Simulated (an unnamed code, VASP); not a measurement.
**SnS2 in VASP and in the unnamed code**

```
S Sn
1.0
     3.51800    0.00000    0.00000
    -1.75900    3.04668    0.00000
     0.00000    0.00000   31.91554
S Sn
2 1
Direct
  0.00000 0.00000 0.45109
  0.66667 0.33333 0.54894
  0.33333 0.66667 0.50001
```

Alike in both runs: task single point; functional PBE; dispersion D3(BJ); k mesh 9 × 9 × 1; occupations gaussian, width 0.02 eV; no spin polarisation.

|  | VASP | unnamed code |
| --- | --- | --- |
| version | VASP 6.6.1 | unnamed code |
| potentials or method | VASP PAW PBE potentials, release 64 (S, Sn_d), cutoff 400 eV | scalar-relativistic, plane waves, PAW |
| valence electrons in the cell | 26 | 26 |

|  | VASP | unnamed code | unnamed code less VASP |
| --- | --- | --- | --- |
| gap on the k mesh at the Fermi level (eV) | 1.38 | 1.38 | -0.001 |
| least direct gap on the mesh (eV) | 1.81 | 1.81 | -0.001 |
| rms of the force components (eV/Å) | 0.161 | 0.158 | -0.0038 |

The unnamed code's warnings: structure snapped to symmetry.

How long it took:

|  | VASP | unnamed code |
| --- | --- | --- |
| wall time | not given | 4 s |
| run on | 1 core | 1 thread |
| processor | Intel Xeon 6975P-C (Granite Rapids) | Intel Xeon Platinum 8488C (Sapphire Rapids) |
| launch command | `mpirun -np 1 vasp_std > vasp.out` | `dft run input.yaml --threads 1 --pin off --max-ram 3072MiB --backend cpu --events-out ev --progress --plain --runs-dir out` |

Each time is that of a single run on a shared host, so it is rough. A time includes anything else that the run computed. The unnamed code was a development build. These times show the scale of the cost.
